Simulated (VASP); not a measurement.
# ZnSe (P1) in VASP: single point with PBEsol

Aim: the single point of ZnSe with PBEsol.

Program: VASP 6.6.1. These are calculated values, not measurements. Logs are shortened: lines on timing, memory, paths and dates and some standing lists are left out, and cuts for length are marked.

**1. The cell of the first run**

The typed cell holds 16 atoms: a = 8.015 Å, b = 8.015 Å, c = 8.015 Å, α = 60.00°, β = 60.00°, γ = 60.00°.

**2. Single point, PBEsol**

Input file INCAR:

```
PREC = Accurate
ENCUT = 400
EDIFF = 1E-6
ISMEAR = -1
SIGMA = 0.02
LREAL = Auto
LASPH = True
NELM = 120
ALGO = Normal
ISIF = 2
LWAVE = False
LCHARG = True
GGA = PS
LELF = True
LVHAR = True
NBANDS = 86
GGA_COMPAT = False
ISYM = -1
```

Input file KPOINTS:

```
explicit points
4
Reciprocal
  0.25000000   0.25000000   0.25000000 2
  0.25000000   0.25000000   0.75000000 2
  0.25000000   0.75000000   0.25000000 2
  0.25000000   0.75000000   0.75000000 2
```

Input file POSCAR:

```
ZnSe
1.0
   -5.6676000000     -5.6676000000      0.0000000000
    0.0000000000     -5.6676000000      5.6676000000
   -5.6676000000      0.0000000000      5.6676000000
Zn Se
8 8
Direct
    0.5019052156     -0.0112963159      0.0105603783
    0.0019322112      0.0160355353     -0.0148671395
    0.5054331639      0.4926305667     -0.0090812690
   -0.0035757640      0.5053486485      0.0046040652
    0.4957987508     -0.0008626226      0.5131145458
   -0.0142327440     -0.0076491813      0.4971565566
    0.5078232409      0.5140588609      0.4986288729
   -0.0067082186      0.4960945550      0.4931395123
    0.3702082010      0.3805277366      0.3772552756
    0.8930403522      0.3563720975      0.3752158762
    0.3813629226      0.8715623015      0.3812312972
    0.8621042417      0.8841105583      0.3760168325
    0.3642431541      0.3779863611      0.8702208166
    0.8660407403      0.3826061296      0.8841531689
    0.3798134131      0.8762339438      0.8776904686
    0.8613988284      0.8722344555      0.8865733291
```

Potentials or basis: VASP PAW PBE potentials, release 64 (Zn, Se).

Run with:

```console
> cat potpaw_PBE.64/Zn/POTCAR potpaw_PBE.64/Se/POTCAR > POTCAR
> mpirun -np 1 vasp_std > vasp.out
```

OUTCAR:

```text
PREC = Accurate
   ENCUT = 400
   EDIFF = 1E-6
   ISMEAR = -1
   LREAL = Auto
   LASPH = True
   NELM = 120
   ISIF = 2
   GGA = PS
   ISYM = -1

 ion  position               nearest neighbor table
   1  0.502  0.989  0.011-  16 2.35  15 2.41  11 2.43  13 2.55
   2  0.002  0.016  0.985-  14 2.40  15 2.48  16 2.51  12 2.56
   3  0.505  0.493  0.991-  14 2.37  13 2.47  15 2.51   9 2.53
   4  0.996  0.505  0.005-  16 2.40  13 2.41  10 2.43  14 2.45
   5  0.496  0.999  0.513-  15 2.39  12 2.40  11 2.45   9 2.50
   6  0.986  0.992  0.497-  12 2.31  10 2.39  16 2.55  11 2.60
[... 8 lines left out ...]
  15  0.380  0.876  0.878-   5 2.39   1 2.41   2 2.48   3 2.51
  16  0.861  0.872  0.887-   1 2.35   4 2.40   2 2.51   6 2.55

IMPORTANT INFORMATION: All symmetrisations will be switched off!
NOSYMM: (Re-)initialisation of all symmetry stuff for point group C_1.

----------------------------------------------------------------------------------------

                                     Primitive cell

  volume of cell :     364.1058

  direct lattice vectors                    reciprocal lattice vectors
    -5.667600000 -5.667600000  0.000000000    -0.088220764 -0.088220764 -0.088220764
     0.000000000 -5.667600000  5.667600000     0.088220764 -0.088220764  0.088220764
    -5.667600000  0.000000000  5.667600000    -0.088220764  0.088220764  0.088220764

  length of vectors
     8.015196786  8.015196786  8.015196786     0.152802845  0.152802845  0.152802845

  position of ions in fractional coordinates (direct lattice)
     0.501905216  0.988703684  0.010560378
     0.001932211  0.016035535  0.985132861
     0.505433164  0.492630567  0.990918731
     0.996424236  0.505348649  0.004604065
     0.495798751  0.999137377  0.513114546
     0.985767256  0.992350819  0.497156557
[... 8 lines left out ...]
     0.379813413  0.876233944  0.877690469
     0.861398828  0.872234455  0.886573329

  ion indices of the primitive-cell ions
   primitive index   ion index
                 1           1
                 2           2
                 3           3
                 4           4
                 5           5
                 6           6
[... 8 lines left out ...]
                15          15
                16          16

----------------------------------------------------------------------------------------

 KPOINTS: explicit points

Read explicit list of k-points.

 Found      4 k-points:

 Following reciprocal coordinates:
            Coordinates               Weight
  0.250000  0.250000  0.250000      0.250000
  0.250000  0.250000  0.750000      0.250000
  0.250000  0.750000  0.250000      0.250000
  0.250000  0.750000  0.750000      0.250000
   k-points           NKPTS =      4   k-points in BZ     NKDIM =      4   number of bands    NBANDS=     86
   number of dos      NEDOS =    301   number of ions     NIONS =     16
   total plane-waves  NPLWV = 157464
   dimension x,y,z NGX =    54 NGY =   54 NGZ =   54
   dimension x,y,z NGXF=   108 NGYF=  108 NGZF=  108
   ions per type =               8   8
   NGX,Y,Z   is equivalent  to a cutoff of  11.20, 11.20, 11.20 a.u.
   NGXF,Y,Z  is equivalent  to a cutoff of  22.40, 22.40, 22.40 a.u.
 SYSTEM =  unknown system
   PREC   = accura    normal or accurate (medium, high low for compatibility)
   ISTART =      0    job   : 0-new  1-cont  2-samecut
   ICHARG =      2    charge: 1-file 2-atom 10-const
   ISPIN  =      1    spin polarized calculation?
   LNONCOLLINEAR =      F non collinear calculations
   LSORBIT =      F    spin-orbit coupling
   LASPH  =      T    aspherical Exc in radial PAW
   ENCUT  =  400.0 eV  29.40 Ry    5.42 a.u.  13.07 13.07 13.07*2*pi/ulx,y,z
   NELM   =    120;   NELMIN=  2; NELMDL= -5     # of ELM steps
   EDIFF  = 0.1E-05   stopping-criterion for ELM
   LREAL  =      T    real-space projection
   EDIFFG = 0.1E-04   stopping-criterion for IOM
   NSW    =      0    number of steps for IOM
   IBRION =     -1    ionic relax: 0-MD 1-quasi-New 2-CG
   NFREE  =      0    steps in history (QN), initial steepest desc. (CG)
   ISIF   =      2    stress and relaxation
   ISYM   =     -1    0-nonsym 1-usesym 2-fastsym
   POTIM  = 0.5000    time-step for ionic-motion
   TEBEG  =    0.0;   TEEND  =   0.0 temperature during run
   PSTRESS=    0.0 pullay stress
   NELECT =     144.0000    total number of electrons
   NUPDOWN=      -1.0000    fix difference up-down
   EMIN   =  10.00;   EMAX   =-10.00  energy-range for DOS
   EFERMI =   0.00;   METHOD = LEGACY
   ISMEAR =    -1;   SIGMA  =   0.02  broadening in eV -4-tet -1-fermi 0-gaus
   EFERMI_NEDOS =   21; number of points for ismear=-14 and -15
   IALGO  =     38    algorithm
   IMIX   =      4    mixing-type and parameters
     AMIX     =   0.40;   BMIX     =  1.00
     AMIX_MAG =   1.60;   BMIX_MAG =  1.00
  volume/ion in A,a.u.               =      22.76       153.57
  Fermi-wavevector in a.u.,A,eV,Ry     =   1.201673  2.270834 19.647073  1.444019
  Thomas-Fermi vector in A             =   2.337476
   LORBIT       =      0    0 simple, 1 ext, 2 COOP (PROOUT), +10 PAW based schemes
   GGA     = PS    functional components
   LHFCALC =     F    Hartree Fock is set to
   AEXX    =    0.0000 exact exchange contribution
   IVDW    =     0    specifies the selected vdW correction
   LEPSILON=     F    determine dielectric tensor
   LRPA    =     F    only Hartree local field effects (RPA)
 non-spin polarized calculation
  energy-cutoff  :      400.00
  volume of cell :      364.11
 maximum number of plane-waves:      6630
 NGX is ok and might be reduce to    54
   NGX = 27   NGY = 27   NGZ = 27

 number of electron     144.0000030 magnetization

 Free energy of the ion-electron system (eV)
  ---------------------------------------------------
  ext. energy  EPLUGINS =         0.00000000
  ---------------------------------------------------
  free energy    TOTEN  =       -53.67642947 eV

  energy without entropy =      -53.67642947  energy(sigma->0) =      -53.67642947

 E-fermi :   1.8853     XC(G=0):  -9.5268

 val. band max:        1.3915060907   @ k =   0.2500   0.2500   0.2500
 cond. band min:       3.6406492388   @ k =   0.2500   0.2500   0.2500
 fundamental gap:      2.2491431481
 Fermi energy:         1.8852874587

 k-point     1 :       0.2500    0.2500    0.2500
  band No.  band energies     occupation
      1     -11.7470      2.00000
      2     -11.2134      2.00000
      3     -11.0886      2.00000
      4     -11.0229      2.00000
      5     -10.9504      2.00000
      6     -10.8692      2.00000
[... 76 lines left out ...]
     83       5.6347      0.00000
     84       7.0946      0.00000

 k-point     2 :       0.2500    0.2500    0.7500
  band No.  band energies     occupation
      1     -11.5223      2.00000
      2     -11.3378      2.00000
      3     -11.1492      2.00000
      4     -11.0669      2.00000
      5     -10.9297      2.00000
      6     -10.8966      2.00000
[... 76 lines left out ...]
     83       6.7293      0.00000
     84       6.8564      0.00000

 k-point     3 :       0.2500    0.7500    0.2500
  band No.  band energies     occupation
      1     -11.5155      2.00000
      2     -11.3411      2.00000
      3     -11.1527      2.00000
      4     -11.0406      2.00000
      5     -10.9731      2.00000
      6     -10.9089      2.00000
[... 76 lines left out ...]
     83       6.7816      0.00000
     84       6.8787      0.00000

 k-point     4 :       0.2500    0.7500    0.7500
  band No.  band energies     occupation
      1     -11.5316      2.00000
      2     -11.3043      2.00000
      3     -11.1314      2.00000
      4     -11.0742      2.00000
      5     -11.0200      2.00000
      6     -10.8827      2.00000
[... 76 lines left out ...]
     83       6.7446      0.00000
     84       6.8709      0.00000
 [bands above 84 left out]

------------------------ aborting loop because EDIFF is reached ----------------------------------------

  FORCE on cell =-STRESS in cart. coord.  units (eV):
  Direction    XX          YY          ZZ          XY          YZ          ZX
  --------------------------------------------------------------------------------------
  -------------------------------------------------------------------------------------
  Total       -1.5802110     -1.3237798     -1.4525705      0.1929000      0.0427143      1.0767916
  in kB       -6.9534142     -5.8250379     -6.3917568      0.8488194      0.1879562      4.7382141
  external PRESSURE =      -6.3900697 kB  Pullay stress =       0.0000000 kB

 VOLUME and BASIS-vectors are now :
 -----------------------------------------------------------------------------
  energy-cutoff  :      400.00
  volume of cell :      364.11
      direct lattice vectors                 reciprocal lattice vectors
    -5.667600000 -5.667600000  0.000000000    -0.088220764 -0.088220764 -0.088220764
     0.000000000 -5.667600000  5.667600000     0.088220764 -0.088220764  0.088220764
    -5.667600000  0.000000000  5.667600000    -0.088220764  0.088220764  0.088220764

 POSITION                                       TOTAL-FORCE (eV/Angst)
 -----------------------------------------------------------------------------------
     -2.90445     -8.44817      5.66343         0.405941     -0.045328      0.498210
     -5.59429     -0.10183      5.67422        -0.234337      0.408267     -0.090641
     -8.48072     -5.65663      8.40816         0.195146      0.524371      0.547955
     -5.67343     -8.51145      2.89021         0.028932      0.089818     -0.079442
     -5.71812     -8.47270      8.57084         0.509182     -0.265876      0.178632
     -8.40462    -11.21118      8.44193        -1.035552     -0.234573      0.205674
[... 8 lines left out ...]
     -7.12703     -7.11877      9.94054         0.112754      0.661559      0.055456
     -9.90681     -9.82554      9.96822        -0.198305     -1.001420     -0.265185
 -----------------------------------------------------------------------------------
    total drift:                               -0.015265     -0.012334     -0.026103

  FREE ENERGIE OF THE ION-ELECTRON SYSTEM (eV)
  ---------------------------------------------------
  free  energy   TOTEN  =       -53.6764294677 eV

  energy  without entropy=      -53.6764294677  energy(sigma->0) =      -53.67642947
```

Wall time 2.2 min (1 thread of AMD EPYC 9R45 (Zen 5), shared host); peak memory 0.36 GiB.

What came out:

```yaml
Free_energy: -53.6764 eV
Pressure: -0.6 GPa
Largest_force: 1.123 eV/Å
Band_gap_on_the_k_mesh: 2.25 eV
```

Forces on the atoms (eV/Å):
```
Zn   0.406 -0.045  0.498
Zn  -0.234  0.408 -0.091
Zn   0.195  0.524  0.548
Zn   0.029  0.090 -0.079
Zn   0.509 -0.266  0.179
Zn  -1.036 -0.235  0.206
Zn  -0.108  0.563 -0.753
Zn  -0.539 -0.507  0.575
Se  -0.085 -0.204 -0.048
Se   0.700  0.325  0.439
Se   0.588  0.077  0.580
Se   0.113  0.235 -1.092
Se  -0.626 -0.175 -0.152
Se   0.174 -0.451 -0.599
Se   0.113  0.662  0.055
Se  -0.198 -1.001 -0.265
```

Caveat: the atoms stand as in a frame of molecular dynamics; the PAW data sets were made with another functional, which shifts forces and pressure a little; a shifted mesh leaves out Γ, where band edges can lie. A k mesh can miss the band edges.
